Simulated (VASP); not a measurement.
# C13O in VASP: further runs

Runs on C13O. Level: PBE+D3(BJ). Tasks: single point.

Program: VASP 6.6.1. These are calculated values, not measurements. Logs are shortened: lines on timing, memory, paths and dates and some standing lists are left out, and cuts for length are marked.

### 1 The cell of the first run

The cell holds a slab with vacuum, 14 atoms: a = 4.929 Å, b = 3.612 Å, c = 23.548 Å, α = 90.00°, β = 90.00°, γ = 80.17°.

### 2 Single point, PBE+D3(BJ)

INCAR

```
PREC = Accurate
ENCUT = 520
EDIFF = 1E-6
ISMEAR = 0
SIGMA = 0.05
LREAL = False
LASPH = True
NELM = 80
ALGO = Normal
ISIF = 2
LWAVE = False
LCHARG = False
LDIPOL = True
IDIPOL = 3
DIPOL = 0.5 0.5 0.307
GGA = PE
IVDW = 12
NBANDS = 42
```

KPOINTS

```
regular mesh
0
Gamma
  6 8 1
```

POSCAR

```
C13O
1.0
    4.9292228556      0.0000000000      0.0000000000
    0.6166369004      3.5586578569      0.0000000000
    0.0000000000      0.0000000000     23.5476436662
C O
13 1
Direct
    0.3564276904      0.1499632950      0.1698683765
    0.8564276904      0.1499632950      0.1698683765
    0.0989390319      0.2099625321      0.1987042506
    0.5989390319      0.2099625321      0.1987042506
    0.0841110515      0.3299262085      0.2563592746
    0.5841110516      0.3299262085      0.2563592746
    0.3266667349      0.3895095996      0.2844286850
    0.8266667349      0.3895095996      0.2844286850
    0.3105178057      0.5194460749      0.3444814082
    0.8105178057      0.5194460749      0.3444814082
    0.0532190510      0.5779316571      0.3693636522
    0.5532190510      0.5779316571      0.3693636522
    0.4282190510      0.5779316571      0.5498488023
    0.4282190510      0.5779316571      0.5010116440
```

Potentials or basis: VASP PAW PBE potentials, release 64 (C, O).

On the command line:

```sh
$ cat potpaw_PBE.64/C/POTCAR potpaw_PBE.64/O/POTCAR > POTCAR
$ mpirun -np 1 vasp_std > vasp.out
```

OUTCAR:

```text
PREC = Accurate
   ENCUT = 520
   EDIFF = 1E-6
   ISMEAR = 0
   LREAL = False
   LASPH = True
   NELM = 80
   ISIF = 2
   GGA = PE
   IVDW = 12
 IVDW          = 12

 ion  position               nearest neighbor table
   1  0.356  0.150  0.170-   3 1.42   4 1.42
   2  0.856  0.150  0.170-   4 1.42   3 1.42
   3  0.099  0.210  0.199-   1 1.42   5 1.42   2 1.42
   4  0.599  0.210  0.199-   2 1.42   6 1.42   1 1.42
   5  0.084  0.330  0.256-   8 1.41   7 1.41   3 1.42
   6  0.584  0.330  0.256-   7 1.41   8 1.41   4 1.42
   7  0.327  0.390  0.284-   6 1.41   5 1.41   9 1.49
   8  0.827  0.390  0.284-   5 1.41   6 1.41  10 1.49
   9  0.311  0.519  0.344-  11 1.38  12 1.38   7 1.49
  10  0.811  0.519  0.344-  12 1.38  11 1.38   8 1.49
  11  0.053  0.578  0.369-   9 1.38  10 1.38
  12  0.553  0.578  0.369-  10 1.38   9 1.38
  13  0.428  0.578  0.550-  14 1.15
  14  0.428  0.578  0.501-  13 1.15

  LATTYP: Found a simple monoclinic cell.
 ALAT       =     3.6116875293
 B/A-ratio  =     6.5198452178
 C/A-ratio  =     1.3647977062
 COS(beta)  =    -0.1707337347

  Lattice vectors:

 A1 = (   0.6166369004,   3.5586578569,   0.0000000000)
 A2 = (   0.0000000000,   0.0000000000, -23.5476436662)
 A3 = (  -4.9292228556,   0.0000000000,   0.0000000000)

Analysis of symmetry for initial positions (statically):
=====================================================================
 Subroutine PRICEL returns:
 Original cell was already a primitive cell.

 Routine SETGRP: Setting up the symmetry group for a
 simple monoclinic supercell.

 Subroutine GETGRP returns: Found  1 space group operations
 (whereof  1 operations were pure point group operations)
 out of a pool of  4 trial point group operations.

The static configuration has the point symmetry C_1 .

Analysis of symmetry for dynamics (positions and initial velocities):
=====================================================================
 Subroutine PRICEL returns:
 Original cell was already a primitive cell.

 Routine SETGRP: Setting up the symmetry group for a
 simple monoclinic supercell.

 Subroutine GETGRP returns: Found  1 space group operations
 (whereof  1 operations were pure point group operations)
 out of a pool of  4 trial point group operations.

The dynamic configuration has the point symmetry C_1 .

 Subroutine INISYM returns: Found  1 space group operations
 (whereof  1 operations are pure point group operations),
 and found     1 'primitive' translations

----------------------------------------------------------------------------------------

                                     Primitive cell

  volume of cell :     413.0591

  direct lattice vectors                    reciprocal lattice vectors
     4.929222856  0.000000000  0.000000000     0.202871736 -0.035153196  0.000000000
     0.616636900  3.558657857  0.000000000     0.000000000  0.281004817  0.000000000
     0.000000000  0.000000000 23.547643666     0.000000000  0.000000000  0.042467094

  length of vectors
     4.929222856  3.611687529 23.547643666     0.205894849  0.281004817  0.042467094

  position of ions in fractional coordinates (direct lattice)
     0.356427690  0.149963295  0.169868376
     0.856427690  0.149963295  0.169868376
     0.098939032  0.209962532  0.198704251
     0.598939032  0.209962532  0.198704251
     0.084111052  0.329926208  0.256359275
     0.584111052  0.329926208  0.256359275
     0.326666735  0.389509600  0.284428685
     0.826666735  0.389509600  0.284428685
     0.310517806  0.519446075  0.344481408
     0.810517806  0.519446075  0.344481408
     0.053219051  0.577931657  0.369363652
     0.553219051  0.577931657  0.369363652
     0.428219051  0.577931657  0.549848802
     0.428219051  0.577931657  0.501011644

  ion indices of the primitive-cell ions
   primitive index   ion index
                 1           1
                 2           2
                 3           3
                 4           4
                 5           5
                 6           6
                 7           7
                 8           8
                 9           9
                10          10
                11          11
                12          12
                13          13
                14          14

[... 23 lines left out ...]

 Found     26 irreducible k-points:

 Following reciprocal coordinates:
            Coordinates               Weight
  0.000000  0.000000  0.000000      1.000000
  0.166667 -0.000000  0.000000      2.000000
  0.333333 -0.000000  0.000000      2.000000
  0.500000 -0.000000  0.000000      1.000000
  0.000000  0.125000  0.000000      2.000000
  0.166667  0.125000  0.000000      2.000000
[... 16 lines left out ...]
  0.000000  0.500000  0.000000      1.000000
  0.166667  0.500000  0.000000      2.000000
 [... further k-points ...]
   k-points           NKPTS =     26   k-points in BZ     NKDIM =     26   number of bands    NBANDS=     42
   number of dos      NEDOS =    301   number of ions     NIONS =     14
   total plane-waves  NPLWV = 201600
   dimension x,y,z NGX =    40 NGY =   28 NGZ =  180
   dimension x,y,z NGXF=    80 NGYF=   56 NGZF=  360
   ions per type =              13   1
   NGX,Y,Z   is equivalent  to a cutoff of  13.49, 12.89, 12.71 a.u.
   NGXF,Y,Z  is equivalent  to a cutoff of  26.98, 25.78, 25.42 a.u.
 SYSTEM =  unknown system
   PREC   = accura    normal or accurate (medium, high low for compatibility)
   ISTART =      0    job   : 0-new  1-cont  2-samecut
   ICHARG =      2    charge: 1-file 2-atom 10-const
   ISPIN  =      1    spin polarized calculation?
   LNONCOLLINEAR =      F non collinear calculations
   LSORBIT =      F    spin-orbit coupling
   LASPH  =      T    aspherical Exc in radial PAW
   ENCUT  =  520.0 eV  38.22 Ry    6.18 a.u.   9.17  6.72 43.78*2*pi/ulx,y,z
   NELM   =     80;   NELMIN=  2; NELMDL= -5     # of ELM steps
   EDIFF  = 0.1E-05   stopping-criterion for ELM
   LREAL  =      F    real-space projection
   EDIFFG = 0.1E-04   stopping-criterion for IOM
   NSW    =      0    number of steps for IOM
   IBRION =     -1    ionic relax: 0-MD 1-quasi-New 2-CG
   NFREE  =      0    steps in history (QN), initial steepest desc. (CG)
   ISIF   =      2    stress and relaxation
   ISYM   =      2    0-nonsym 1-usesym 2-fastsym
   POTIM  = 0.5000    time-step for ionic-motion
   TEBEG  =    0.0;   TEEND  =   0.0 temperature during run
   PSTRESS=    0.0 pullay stress
   NELECT =      58.0000    total number of electrons
   NUPDOWN=      -1.0000    fix difference up-down
   EMIN   =  10.00;   EMAX   =-10.00  energy-range for DOS
   EFERMI =   0.00;   METHOD = LEGACY
   ISMEAR =     0;   SIGMA  =   0.05  broadening in eV -4-tet -1-fermi 0-gaus
   EFERMI_NEDOS =   21; number of points for ismear=-14 and -15
   IALGO  =     38    algorithm
   IMIX   =      4    mixing-type and parameters
     AMIX     =   0.40;   BMIX     =  1.00
     AMIX_MAG =   1.60;   BMIX_MAG =  1.00
  volume/ion in A,a.u.               =      29.50       199.10
  Fermi-wavevector in a.u.,A,eV,Ry     =   0.850903  1.607974  9.851109  0.724036
  Thomas-Fermi vector in A             =   1.966953
   LORBIT       =      0    0 simple, 1 ext, 2 COOP (PROOUT), +10 PAW based schemes
   GGA     = PE    functional components
   LHFCALC =     F    Hartree Fock is set to
   AEXX    =    0.0000 exact exchange contribution
   IVDW    =    12    specifies the selected vdW correction
   LEPSILON=     F    determine dielectric tensor
   LRPA    =     F    only Hartree local field effects (RPA)
 non-spin polarized calculation
 Gauss-broadening in eV      SIGMA  =   0.05
  energy-cutoff  :      520.00
  volume of cell :      413.06
 maximum number of plane-waves:     11163
 NGX is ok and might be reduce to    40

 dipolmoment           0.000000      0.000000      0.278567 electrons x Angstroem

 number of electron      57.9999997 magnetization

 dipolmoment           0.000000      0.000000     -0.040396 electrons x Angstroem

 Free energy of the ion-electron system (eV)
  ---------------------------------------------------
  ext. energy  EPLUGINS =         0.00000000
  ---------------------------------------------------
  free energy    TOTEN  =      -112.50007098 eV

  energy without entropy =     -112.48389276  energy(sigma->0) =     -112.49198187

 E-fermi :  -3.3705     XC(G=0):  -4.1630

 val. band max:       -3.3793069446   @ k =   0.3333  -0.0000   0.0000
 cond. band min:      -3.3570819854   @ k =   0.5000   0.1250   0.0000
 fundamental gap:      0.0222249592
 Fermi energy:        -3.3705431893

 k-point     1 :       0.0000    0.0000    0.0000
  band No.  band energies     occupation
      1     -26.5700      2.00000
      2     -22.1736      2.00000
      3     -20.4320      2.00000
      4     -18.0407      2.00000
      5     -17.9484      2.00000
      6     -17.8954      2.00000
[... 1045 lines left out ...]
     40       5.1789      0.00000
     41       5.2766      0.00000

 [... further k-points ...]

 [bands above 41 left out]

------------------------ aborting loop because EDIFF is reached ----------------------------------------

 vacuum level on the upper side and lower side of the slab       (xc-potential included)        -0.211         0.197

 Edisp (eV)   -1.47674

 E8    (eV) :    -0.4332

  FORCE on cell =-STRESS in cart. coord.  units (eV):
  Direction    XX          YY          ZZ          XY          YZ          ZX
  --------------------------------------------------------------------------------------
  -------------------------------------------------------------------------------------
  Total      -0.30265    -0.18175     1.11627     0.06326     0.74269    -0.06971
  in kB      -1.17393    -0.70497     4.32980     0.24535     2.88076    -0.27039
  external pressure =        0.82 kB  Pullay stress =        0.00 kB

 VOLUME and BASIS-vectors are now :
 -----------------------------------------------------------------------------
  energy-cutoff  :      520.00
  volume of cell :      413.06
      direct lattice vectors                 reciprocal lattice vectors
     4.929222856  0.000000000  0.000000000     0.202871736 -0.035153196  0.000000000
     0.616636900  3.558657857  0.000000000     0.000000000  0.281004817  0.000000000
     0.000000000  0.000000000 23.547643666     0.000000000  0.000000000  0.042467094

 POSITION                                       TOTAL-FORCE (eV/Angst)
 -----------------------------------------------------------------------------------
      1.84938      0.53367      4.00000         0.004360      0.462803      1.677109
      4.31400      0.53367      4.00000         0.019853      0.459833      1.667801
      0.61716      0.74718      4.67902        -0.012385     -0.942212     -3.178167
      3.08177      0.74718      4.67902        -0.004879     -0.945870     -3.185696
      0.61805      1.17409      6.03666        -0.018640      0.470449      1.455822
      3.08266      1.17409      6.03666         0.011786      0.465669      1.443525
      1.85040      1.38613      6.69763         0.013051      0.006453      0.033258
      4.31501      1.38613      6.69763        -0.014830     -0.004154      0.006872
      1.85092      1.84853      8.11173        -0.005511      0.028539      0.088381
      4.31553      1.84853      8.11173         0.001605     -0.020790     -0.067445
      0.61870      2.05666      8.69764        -0.053503      0.024099      0.120821
      3.08331      2.05666      8.69764         0.076465     -0.001595     -0.067894
      2.46716      2.05666     12.94764         0.005635      0.002220     -0.719337
      2.46716      2.05666     11.79764        -0.023008     -0.005444      0.724950
 -----------------------------------------------------------------------------------
    total drift:                                0.000421     -0.000810     -0.000390

  FREE ENERGIE OF THE ION-ELECTRON SYSTEM (eV)
  ---------------------------------------------------
  free  energy   TOTEN  =      -113.9768117139 eV

  energy  without entropy=     -113.9606334910  energy(sigma->0) =     -113.96872260

 vacuum level on the upper side and lower side of the slab         3.061         3.477
```

Wall time 7.7 min (1 thread of Intel Xeon 6975P-C (Granite Rapids), shared host); peak memory 0.67 GiB.

Results:

- Free energy: -113.9768 eV
- Largest force: 3.323 eV/Å
- Band gap on the k mesh: zero (bands 29 and 30 overlap by 0.07 eV)
- Dispersion energy per atom: -0.105 eV

Forces on the atoms (eV/Å):
```
C    0.004  0.463  1.677
C    0.020  0.460  1.668
C   -0.012 -0.942 -3.178
C   -0.005 -0.946 -3.186
C   -0.019  0.470  1.456
C    0.012  0.466  1.444
C    0.013  0.006  0.033
C   -0.015 -0.004  0.007
C   -0.006  0.029  0.088
C    0.002 -0.021 -0.067
C   -0.054  0.024  0.121
C    0.076 -0.002 -0.068
C    0.006  0.002 -0.719
O   -0.023 -0.005  0.725
```

Levels at points of the mesh, in eV from the Fermi level:
```csv
k point,band 26,band 27,band 28,band 29,band 30,band 31,band 32,band 33
"(0.00, 0.00, 0.00)",-1.51,-0.52,-0.41,-0.35,0.54,0.93,1.36,2.41
"(0.50, 0.00, 0.00)",-1.44,-1.43,-0.14,-0.13,-0.04,-0.03,3.07,3.08
"(0.00, 0.50, 0.00)",-2.39,-0.46,-0.26,-0.20,0.21,0.58,0.79,2.18
"(0.50, 0.50, 0.00)",-1.88,-1.87,0.02,0.03,0.13,0.14,2.84,2.85
```

[end of part 1 of 2]

The gap in the log of VASP goes by the Fermi energy; the results here count the filled bands.